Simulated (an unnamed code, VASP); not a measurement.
**GdCl: VASP beside the unnamed code**

```
CELL_PARAMETERS angstrom
3.61876 0.00000 0.00000
-1.80938 3.13394 0.00000
0.00000 0.00000 9.40732
ATOMIC_POSITIONS crystal
Gd 0.66667 0.33333 0.83177
Gd 0.33333 0.66667 0.33177
Cl 0.66667 0.33333 0.54323
Cl 0.33333 0.66667 0.04323
```

Alike in both runs: task single point; functional PBE; k mesh 8 × 8 × 3; occupations fermi-dirac, width 0.05 eV; collinear spin.

```csv
,VASP,unnamed code
version,VASP 6.6.1,unnamed code
potentials or method,"VASP PAW PBE potentials, release 64 (Gd, Cl)",unnamed-code PAW
plane-wave cutoff (eV),520,420
valence electrons in the cell,50,50
```

The unnamed code gave:

| Quantity | Value |
| --- | --- |
| gap on the k mesh at the Fermi level (eV) | none |
| pressure (GPa) | 1.7 |
| traceless stress, the component that is largest in VASP (GPa) | 0.41 |
| rms of the force components (eV/Å) | 0.011 |
| net moment per atom (μB) | 3.51 |
| size of the moment on the site where the two differ most (μB) | 6.82 |

Problem. Estimate VASP's values.

Solution. gap on the k mesh at the Fermi level (eV): none; pressure (GPa): 1.8; traceless stress, the component that is largest in VASP (GPa): 0.56; rms of the force components (eV/Å): 0.015; net moment per atom (μB): 3.51; size of the moment on the site where the two differ most (μB): 6.72.

Site moments also hang on the region over which each program counts them. Atom by atom the forces differ by 0.004 eV/Å (rms over components). A gap of «none» marks a metal or a gap that the smearing closes. With one functional, cell and mesh, what is left measures potentials, basis and numerics.

Neither program's run includes spin-orbit coupling.

Run times:

- unnamed code: 31 s of wall time on 2 threads of an Intel Xeon at 2.5 GHz (Skylake/Cascade Lake), started by `dft run input.yaml --threads 2 --pin off --max-ram 5120MiB --backend cpu --events-out ev --progress --plain --runs-dir out`.

Each time is that of a single run on a shared host, so it is rough. A time includes anything else that the run computed. The unnamed code was a development build. These times show the scale of the cost.
